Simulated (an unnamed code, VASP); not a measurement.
**One calculation of Ca3Nb, two programs**

```
CELL_PARAMETERS angstrom
4.61403 0.00000 0.00000
0.00000 4.61403 0.00000
0.00000 0.00000 4.61403
ATOMIC_POSITIONS crystal
Ca 0.00000 0.50000 0.50000
Ca 0.50000 0.00000 0.50000
Ca 0.50000 0.50000 0.00000
Nb 0.00000 0.00000 0.00000
```

Alike in both runs: task relaxation of cell and atoms; functional PBE; k mesh 4 × 4 × 4; occupations gaussian, width 0.1 eV; no spin polarisation.

```csv
,VASP,unnamed code
version,VASP 6.6.1,unnamed code
potentials or method,"VASP PAW PBE potentials, release 64 (Ca_sv, Nb_sv), cutoff 600 eV","scalar-relativistic, plane waves, PAW"
valence electrons in the cell,43,43
```

The unnamed code gave:

* gap on the k mesh at the Fermi level, each at its own relaxed structure (eV): none
* relaxed volume (Å³/atom): 30.86
* relaxed length of the cell vector where the two differ most in proportion (Å): 4.979

Question: Estimate VASP's values.

Answer: gap on the k mesh at the Fermi level, each at its own relaxed structure (eV): none; relaxed volume (Å³/atom): 31.01; relaxed length of the cell vector where the two differ most in proportion (Å): 4.987.

A gap of «none» marks a metal or a gap that the smearing closes.

Noted on VASP's run: the volume moved by over 15 %.

Time and hardware:

- unnamed code: 7.7 s of wall time on 1 thread of an Intel Xeon 6975P-C (Granite Rapids), started by `dft run input.yaml --threads 1 --pin off --max-ram 2560MiB --backend cpu --events-out ev --progress --plain --runs-dir out`.

Each time is that of a single run on a host shared with other jobs, which can slow it. The unnamed code's time covers its whole relaxation, of 5 steps. The unnamed code was a development build. These times show the scale of the cost.
